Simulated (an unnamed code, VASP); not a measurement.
# One calculation of BeGeSb2, two programs

```
Be Ge Sb
1.0
     4.13738    0.00000    0.00000
     0.00000    7.13694    0.00000
     0.00000    0.00000    6.80428
Be Ge Sb
2 2 4
Direct
  0.00000 0.06615 0.99332
  0.50000 0.93385 0.49332
  0.50000 0.60111 0.00730
  0.00000 0.39889 0.50730
  0.00000 0.05404 0.63698
  0.50000 0.61003 0.61239
  0.50000 0.94596 0.13698
  0.00000 0.38997 0.11239
```

Alike in both runs: task single point; functional r2SCAN; dispersion rVV10; k mesh 8 × 4 × 4; occupations fermi-dirac, width 0.03 eV; no spin polarisation.

|  | VASP | unnamed code |
| --- | --- | --- |
| version | VASP 6.6.1 | unnamed code |
| potentials or method | VASP PAW PBE potentials, release 64 (Be, Ge_d, Sb) | plane waves, PAW |
| plane-wave cutoff (eV) | 660 | 500 |
| valence electrons in the cell | 52 | 92 |

```tsv
	VASP	unnamed code	unnamed code less VASP
pressure (GPa)	0.3	0.0	-0.34
rms of the force components (eV/Å)	0.012	0.010	-0.0023
```

VASP's potentials were made for PBE, not for r2SCAN. VASP's potentials hold 52 valence electrons a cell and the unnamed code's 92, so a difference there can come from the potentials and not from the codes.

Spin-orbit coupling is off throughout.

Cost of the runs:

- unnamed code: 39 s of wall time on 4 threads of an Arm Neoverse V1, started by `dft run input.yaml --threads 4 --pin off --max-ram 4608MiB --backend cpu --events-out ev --progress --plain --runs-dir out`.

Each run was timed once on a shared host, so it is rough. A run may also have computed things that aren't shown. The unnamed code was a development build.
